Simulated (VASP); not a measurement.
Wanted: the native input for a VASP 6.6.1 run.

* Task: single point
* Functional: PBEsol
* Potentials or basis: VASP PAW PBE potentials, release 64 (Sn_d)
* Cutoff: 520 eV
* k mesh: 7 × 7 × 7
* Occupations: fermi-dirac, width 0.05 eV
* Spin: no spin polarisation
* Dipole correction: no
* Further INCAR settings: ALGO = Normal; EDIFF = 1e-06; NBANDS = 21

The structure of Sn lies in POSCAR:

```
Sn
1.0
    0.0000000000      3.2707334868      3.2707334868
    3.2707334868      0.0000000000      3.2707334868
    3.2707334868      3.2707334868      0.0000000000
Sn
2
Direct
    0.7500000000      0.7500000000      0.7500000000
    0.5000000000      0.5000000000      0.5000000000
```

This isn't the form of Sn at room conditions, which is tetragonal (white tin).

One way to write it, as run:

INCAR

```
SYSTEM = Sn
ALGO = Normal
EDIFF = 1E-6
ENCUT = 520
GGA = PS
ISIF = 2
ISMEAR = -1
LASPH = .TRUE.
LCHARG = .FALSE.
LREAL = .FALSE.
LWAVE = .FALSE.
NBANDS = 21
NELM = 80
PREC = Accurate
SIGMA = 0.05
```

KPOINTS

```
k-points
0
G
  7 7 7
  0 0 0
```

Potentials or basis: VASP PAW PBE potentials, release 64 (Sn_d).

Launch:

```sh
$ cat potpaw_PBE.64/Sn_d/POTCAR > POTCAR
$ mpirun -np 1 vasp_std > vasp.out
```

Results of the run:

* Pressure: -0.1 GPa
* Band gap on the k mesh: zero (bands 14 and 15 overlap by 0.16 eV)

Caveat: the PAW data sets were made with another functional, which shifts forces and pressure a little; spin-orbit coupling is left out, which moves the levels of the heavy elements.

It took 19 s on 1 thread of Intel(R) Xeon(R) Platinum 8488C (Sapphire Rapids), with other jobs on the host, peak memory 0.2 GiB.
